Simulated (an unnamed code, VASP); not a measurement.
One calculation of Ge, two programs

INCAR

```
ALGO     = Normal         # electronic algorithm
DIPOL    = 0.5 0.5 0.500
EDIFF    = 1E-6           # SCF threshold, eV
ENCUT    = 520            # plane-wave cutoff, eV
GGA      = PS             # functional
IDIPOL   = 3            
ISIF     = 2              # what is computed and relaxed
ISMEAR   = -1             # smearing method
LASPH    = T              # aspherical terms in the spheres
LCHARG   = F              # write CHGCAR
LDIPOL   = T            
LREAL    = F              # projectors in reciprocal space
LWAVE    = F              # write WAVECAR
NBANDS   = 51             # bands
NELM     = 80             # most SCF steps
PREC     = Accurate       # precision mode
SIGMA    = 0.02           # smearing width, eV
```

KPOINTS

```
k-points
0
Gamma
  7 7 1
```

The input POSCAR:

```
Ge
1.0
    4.0132604624      0.0000000000      0.0000000000
   -2.0066302312      3.4755855125      0.0000000000
    0.0000000000      0.0000000000     20.4353000000
Ge
6
Direct
    0.0000000000      0.0000000000      0.3180760352
    0.3333333333      0.6666666667      0.3563898106
    0.3333333333      0.6666666667      0.4802624012
    0.6666666667      0.3333333333      0.5197375438
    0.6666666667      0.3333333333      0.6436101627
    0.0000000000      0.0000000000      0.6819239648
```

Input for the unnamed code:

```yaml
crystal:
  lattice:
    - [4.0132604624, 0.0, 0.0]
    - [-2.0066302312, 3.4755855125, 0.0]
    - [0.0, 0.0, 20.4353]
  atoms:
    - { symbol: Ge, position: [0.0, 0.0, 0.3180760352] }
    - { symbol: Ge, position: [0.3333333333, 0.6666666667, 0.3563898106] }
    - { symbol: Ge, position: [0.3333333333, 0.6666666667, 0.4802624012] }
    - { symbol: Ge, position: [0.6666666667, 0.3333333333, 0.5197375438] }
    - { symbol: Ge, position: [0.6666666667, 0.3333333333, 0.6436101627] }
    - { symbol: Ge, position: [0.0, 0.0, 0.6819239648] }
kpoints:
  mp_grid: { grid: [7, 7, 1] }
scf:
  occupations: { method: fermi_dirac, width: 0.02 }
hamiltonian:
  xc: pbesol
  pseudopotentials: { kind: paw }
output:
  forces: true
  stress: true
  eigenvalues: true
efield:
  axis: 3
  amplitude: 0
  dipole_correction: true
```

Alike in both runs: task single point; functional PBEsol; k mesh 7 × 7 × 1; occupations fermi-dirac, width 0.02 eV; no spin polarisation.

```csv
,VASP,unnamed code
version,VASP 6.6.1,unnamed code
potentials or method,"VASP PAW PBE potentials, release 64 (Ge_d)","PAW with the unnamed code's default frozen-core files, scalar-relativistic"
plane-wave cutoff (eV),520,420
valence electrons in the cell,84,84
```

The unnamed code gave:

- rms of the force components (eV/Å): 0.004

Estimate VASP's values.

rms of the force components (eV/Å): 0.005.

VASP's potentials were made for PBE, not for PBEsol. Atom by atom the forces differ by 0.002 eV/Å (rms over components). The unnamed code's warnings: vacuum density over bound.

Run times:

- unnamed code: 2.3 s of wall time on 2 threads of an Intel Xeon 6975P-C (Granite Rapids), started by `dft run input.yaml --threads 2 --pin off --max-ram 4096MiB --backend cpu --events-out ev --progress --plain --runs-dir out`.

Each time is that of a single run on a shared host, so it is rough. A time includes anything else that the run computed. The unnamed code was a development build.
